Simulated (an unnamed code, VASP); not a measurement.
One calculation of Ba3Ta, two programs

```
Ba Ta
1.0
     5.39900    0.00000    0.00000
     0.00000    5.39900    0.00000
     0.00000    0.00000    5.39900
Ba Ta
3 1
Direct
  0.00000 0.50000 0.50000
  0.50000 0.00000 0.50000
  0.50000 0.50000 0.00000
  0.00000 0.00000 0.00000
```

Alike in both runs: functional PBE; k mesh 10 × 10 × 10; occupations gaussian, width 0.1 eV; no spin polarisation.

The unnamed code relaxed the structure, and its values are those at the end. VASP's run is a single point on that final structure, the one shown.

|  | VASP | unnamed code |
| --- | --- | --- |
| version | VASP 6.6.1 | unnamed code |
| potentials or method | VASP PAW PBE potentials, release 64 (Ba_sv, Ta_pv) | scalar-relativistic, plane waves, PAW |
| plane-wave cutoff (eV) | 520 | 420 |
| valence electrons in the cell | 41 | 43 |

```csv
,VASP,unnamed code,unnamed code less VASP
gap on the k mesh at the Fermi level (eV),none,none,-
pressure (GPa),0.5,0.0,-0.49
```

A gap of «none» marks a metal or a gap that the smearing closes. VASP's potentials hold 41 valence electrons a cell and the unnamed code's 43, so a difference there can come from the potentials and not from the codes.

Spin-orbit coupling is off throughout.

Time and hardware:

- unnamed code: 25 s of wall time on 1 thread of an Intel Xeon 6975P-C (Granite Rapids), started by `dft run input.yaml --threads 1 --pin off --max-ram 2560MiB --backend cpu --events-out ev --progress --plain --runs-dir out`.

Each time is that of a single run on a shared host, so it is rough. The unnamed code's time covers its whole relaxation, of 3 steps. The unnamed code was a development build. These times show the scale of the cost.
